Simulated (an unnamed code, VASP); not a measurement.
**Two plane-wave programs on Tl2Zn**

```
Zn Tl
1.0
    -2.55456    2.55456    3.60434
     2.55456   -2.55456    3.60434
     2.55456    2.55456   -3.60434
Zn Tl
1 2
Direct
  0.75000 0.25000 0.50000
  0.00000 0.00000 0.00000
  0.25000 0.75000 0.50000
```

Alike in both runs: functional PBE; k mesh 5 × 5 × 5; occupations gaussian, width 0.2 eV; no spin polarisation.

The unnamed code relaxed the structure, and its values are those at the end. VASP's run is a single point on that final structure, the one shown.

```csv
,VASP,unnamed code
version,VASP 6.6.1,unnamed code
potentials or method,"VASP PAW PBE potentials, release 64 (Zn, Tl_d)","scalar-relativistic, plane waves, PAW"
plane-wave cutoff (eV),500,420
valence electrons in the cell,38,38
```

```csv
,VASP,unnamed code,unnamed code less VASP
gap on the k mesh at the Fermi level (eV),none,none,-
pressure (GPa),-0.3,-0.3,+0.02
```

A gap of «none» marks a metal or a gap that the smearing closes. The functional is the same, so the differences come from potentials, cutoffs and numerics.

Spin-orbit coupling is off throughout.

Cost of the runs:

- unnamed code: 4.2 s of wall time on 1 thread of an Intel Xeon 6975P-C (Granite Rapids), started by `dft run input.yaml --threads 1 --pin off --max-ram 2560MiB --backend cpu --events-out ev --progress --plain --runs-dir out`.

Each time is that of a single run on a host shared with other jobs, which can slow it. The unnamed code's time covers its whole relaxation, of 2 steps. The unnamed code was a development build. These times show the scale of the cost.
